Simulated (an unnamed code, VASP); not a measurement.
# One calculation of YHg2, two programs

```
Y Hg
1.0
     4.79025    0.00000    0.00000
    -2.39513    4.14848    0.00000
     0.00000    0.00000    3.35749
Y Hg
1 2
Direct
  0.00000 0.00000 0.00000
  0.33333 0.66667 0.50000
  0.66667 0.33333 0.50000
```

Alike in both runs: functional LDA; k mesh 12 × 12 × 12; occupations fermi-dirac, width 0.15 eV; no spin polarisation.

The unnamed code relaxed the structure, and its values are those at the end. VASP's run is a single point on that final structure, the one shown.

|  | VASP | unnamed code |
| --- | --- | --- |
| version | VASP 6.6.1 | unnamed code |
| potentials or method | VASP PAW LDA potentials, release 64 (Y_sv, Hg) | scalar-relativistic, plane waves, PAW |
| plane-wave cutoff (eV) | 520 | 420 |
| valence electrons in the cell | 35 | 51 |

```tsv
	VASP	unnamed code	unnamed code less VASP
gap on the k mesh at the Fermi level (eV)	none	none	-
pressure (GPa)	0.8	0.0	-0.76
```

LDA's correlation is that of Perdew and Zunger in VASP and of Perdew and Wang (1992) in the unnamed code. A gap of «none» marks a metal or a gap that the smearing closes. VASP's potentials hold 35 valence electrons a cell and the unnamed code's 51, so a difference there can come from the potentials and not from the codes.

Spin-orbit coupling is off throughout.

How long it took:

|  | unnamed code | VASP |
| --- | --- | --- |
| wall time | 66 s | not given |
| run on | 1 thread | 1 core |
| processor | Arm Neoverse V1 | Intel Xeon 6975P-C (Granite Rapids) |
| launch command | `dft run input.yaml --threads 1 --pin off --max-ram 3072MiB --backend cpu --events-out ev --progress --plain --runs-dir out` | `mpirun -np 1 vasp_std > vasp.out` |

Each time is that of a single run on a shared host, so it is rough. The unnamed code's time covers its whole relaxation, of 5 steps. The unnamed code was a development build.
